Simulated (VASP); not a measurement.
Input of a VASP 6.6.1 run:

The input INCAR:

```
SYSTEM = SiGe2N
ALGO = Normal
EDIFF = 1E-6
EDIFFG = -0.01
ENCUT = 600
GGA = PE
IBRION = 2
ISIF = 3
ISMEAR = 0
LASPH = .TRUE.
LCHARG = .FALSE.
LREAL = .FALSE.
LWAVE = .FALSE.
NELM = 80
NSW = 100
PREC = Accurate
SIGMA = 0.1
```

Contents of KPOINTS:

```
k-points
0
G
  12 12 8
  0 0 0
```

File POSCAR:

```
SiGe2N
1.0
    3.6546697300      0.0000000000      0.0000000000
   -1.8273348600      3.1650368300      0.0000000000
    0.0000000000      0.0000000000      5.4531271800
Si Ge N
1 2 1
Direct
    0.0000000000      0.0000000000      0.0000000000
    0.6666666700      0.3333333300      0.7352612600
    0.6666666700      0.3333333300      0.2647387400
    0.3333333300      0.6666666700      0.5000000000
```

Potentials or basis: VASP PAW PBE potentials, release 64 (Si, Ge_d, N).

The run is started by

```bash
$ cat potpaw_PBE.64/Si/POTCAR potpaw_PBE.64/Ge_d/POTCAR potpaw_PBE.64/N/POTCAR > POTCAR
$ mpirun -np 1 vasp_std > vasp.out
```

(1) Predict the relaxed cell.

(2) Predict the space group after relaxing (to 0.1 Å).

(3) What does it give for the relaxed volume?

## Answers

(1) a = 3.016 Å, b = 3.016 Å, c = 7.364 Å, α = 90.00°, β = 90.00°, γ = 120.00°.

(2) P-6m2 (No. 187).

(3) 14.50 Å³/atom.

Caveat: the highest band is partly filled, so the run has too few bands; a cell axis changed by over 15 % at a fixed basis, so the end point is rough.

Run time: the PBE cell relaxation behind this (4 atoms in its input) took 19 min of wall time on one MPI rank of Intel Xeon 6975P-C (Granite Rapids). The host was shared with other jobs, which can slow a run.
